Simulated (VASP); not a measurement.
Set up this calculation in VASP 6.6.1, as the native input.

```
Task                   : single point
Functional             : PBE
Dispersion             : D3(BJ)
Potentials or basis    : VASP PAW PBE potentials, release 64 (Na_pv, P)
Cutoff                 : 520 eV
k mesh                 : 8 × 6 × 4
Occupations            : gaussian, width 0.02 eV
Spin                   : no spin polarisation
Dipole correction      : no
Further INCAR settings : ALGO = Normal; EDIFF = 1e-06; NBANDS = 26
```

The structure of NaP2 lies in POSCAR:

```
NaP2
1.0
    3.2558113970     -0.0572370287      0.0729113199
   -1.4942115979      5.3998521168     -0.0135019807
   -0.2292197798     -1.0648183445      6.7957493891
Na P
2 4
Direct
    0.1397807908      0.7834394268      0.1663846947
    0.8602192092      0.2165605732      0.8336153053
    0.5930095903      0.6809023439      0.7838866014
    0.9006566727      0.2985401331      0.4283130411
    0.4069904097      0.3190976561      0.2161133986
    0.0993433273      0.7014598669      0.5716869589
```

The input as run:

INCAR

```
PREC = Accurate
ENCUT = 520
EDIFF = 1E-6
ISMEAR = 0
SIGMA = 0.02
LREAL = False
LASPH = True
NELM = 60
ALGO = Normal
ISIF = 2
LWAVE = False
LCHARG = False
GGA = PE
IVDW = 12
NBANDS = 26
```

KPOINTS

```
Automatic mesh
0
Gamma
  8 6 4
```

Potentials or basis: VASP PAW PBE potentials, release 64 (Na_pv, P).

Run with:

```bash
$ cat potpaw_PBE.64/Na_pv/POTCAR potpaw_PBE.64/P/POTCAR > POTCAR
$ mpirun -np 1 vasp_std > vasp.out
```

It gave:

| Item | Value |
| --- | --- |
| Pressure | 0.8 GPa |
| Largest force | 0.073 eV/Å |
| Band gap on the k mesh | 0.80 eV (least direct gap 1.67 eV) |
| Dispersion energy per atom | -0.320 eV |

Run time: 2.2 min on 1 thread of AMD EPYC 9R45 (Zen 5), on a shared host, peak memory 0.34 GiB.
